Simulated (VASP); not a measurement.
A run of VASP 6.6.1:

INCAR

```
SYSTEM = SrO
  PREC = Accurate
  ENCUT = 600
  EDIFF = 1E-7
  ISMEAR = -1
  SIGMA = 0.02
  LREAL = .FALSE.
  LASPH = .TRUE.
  NELM = 80
  ALGO = Normal
  ISIF = 3
  LWAVE = .FALSE.
  LCHARG = .FALSE.
  GGA = PE
  IBRION = 2
  NSW = 80
  EDIFFG = -0.005
```

KPOINTS

```
Automatic mesh
0
G
  6 6 4
  0 0 0
```

File POSCAR:

```
SrO
1.0
    4.1287807718      0.0000000000      0.0000000000
   -2.0643903859      3.5756290350      0.0000000000
    0.0000000000      0.0000000000      5.1607017000
Sr O
2 2
Direct
    0.3333333333      0.6666666667      0.2500000000
    0.6666666667      0.3333333333      0.7500000000
    0.6666666667      0.3333333333      0.2500000000
    0.3333333333      0.6666666667      0.7500000000
```

Potentials or basis: VASP PAW PBE potentials, release 64 (Sr_sv, O).

Command:

```sh
$ cat potpaw_PBE.64/Sr_sv/POTCAR potpaw_PBE.64/O/POTCAR > POTCAR
$ mpirun -np 1 vasp_std > vasp.out
```

Hardware: 1 thread of Intel(R) Xeon(R) 6975P-C (Granite Rapids), on a shared host.

Estimate the wall time of this run.

Run time: 98 s on 1 thread of Intel(R) Xeon(R) 6975P-C (Granite Rapids) (shared host), peak memory 0.25 GiB. Counts: scf iterations 68, k points 21, ion steps 6.
